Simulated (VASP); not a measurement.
Runs of VASP 6.6.1 on Hg. The structure is that of space group Fd-3m (No. 227), or close to it. The cells are those of the table. 

```csv
task,cell,gap on the mesh (eV),pressure (GPa)
single point,"a = 4.689 Å, angles 60.0°, 2 atoms",none,0.2
relaxation of cell and atoms,"relaxed from a = 4.450 Å, angles 60.0°, 2 atoms",none,0.0
single point,"a = 4.869 Å, angles 60.0°, 2 atoms",none,(a)
single point,"a = 4.626 Å, angles 60.0°, 2 atoms",none,1.0
```

Alike in all rows: level PBEsol; potentials or basis VASP PAW PBE potentials, release 64 (Hg); no spin polarisation; k mesh 9 × 9 × 9; cutoff (eV) 500; smearing fermi-dirac 0.1 eV.

Q: Estimate the missing entries.

A: (a) -1.1.

Caveats: the PAW data sets were made with another functional, which shifts forces and pressure a little; spin-orbit coupling is left out, which moves the levels of the heavy elements.

A k mesh can miss the band edges, and the runs leave out spin-orbit coupling on Hg.

A gap of «none» marks levels without a gap at the run's occupations.

Wall-clock times with 2 atoms in the input: PBEsol single point (3 runs), 17 to 40 s each; PBEsol cell relaxation, 64 s. They ran on one MPI rank of Intel Xeon (Emerald Rapids) or Intel Xeon 8481C. Launch command: `mpirun -np 1 vasp_std > vasp.out`. This isn't a like-for-like benchmark. The hosts were shared with other jobs.
